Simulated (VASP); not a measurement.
A run of VASP 6.6.1:

File INCAR:

```
SYSTEM = AlN
PREC = Accurate ; ENCUT = 600
EDIFF = 1E-6 ; ISMEAR = 0
SIGMA = 0.01 ; LREAL = .FALSE.
LASPH = .TRUE. ; NELM = 120
ALGO = Normal ; ISIF = 2
LWAVE = .FALSE. ; LCHARG = .FALSE.
GGA = PE ; NBANDS = 16
GGA_COMPAT = .FALSE.
```

File KPOINTS:

```
regular mesh
0
G
  6 6 4
  0 0 0
```

POSCAR

```
AlN
1.0
    3.1130000000      0.0000000000      0.0000000000
   -1.5565000000      2.6959370800      0.0000000000
    0.0000000000      0.0000000000      4.9810000000
Al N
2 2
Direct
    0.3333333300      0.6666666700      0.0000000000
    0.6666666700      0.3333333300      0.5000000000
    0.3333333300      0.6666666700      0.3800000000
    0.6666666700      0.3333333300      0.8800000000
```

Potentials or basis: VASP PAW PBE potentials, release 64 (Al, N).

Command:

```bash
$ cat potpaw_PBE.64/Al/POTCAR potpaw_PBE.64/N/POTCAR > POTCAR
$ mpirun -np 1 vasp_std > vasp.out
```

Hardware: 1 thread of Intel(R) Xeon(R) Processor (Emerald Rapids), on a shared host.

How long does it take, and how much memory?

It took 24 s on 1 thread of Intel(R) Xeon(R) Processor (Emerald Rapids), with other jobs on the host, peak memory 0.17 GiB. Counts: scf iterations 13, k points 21.
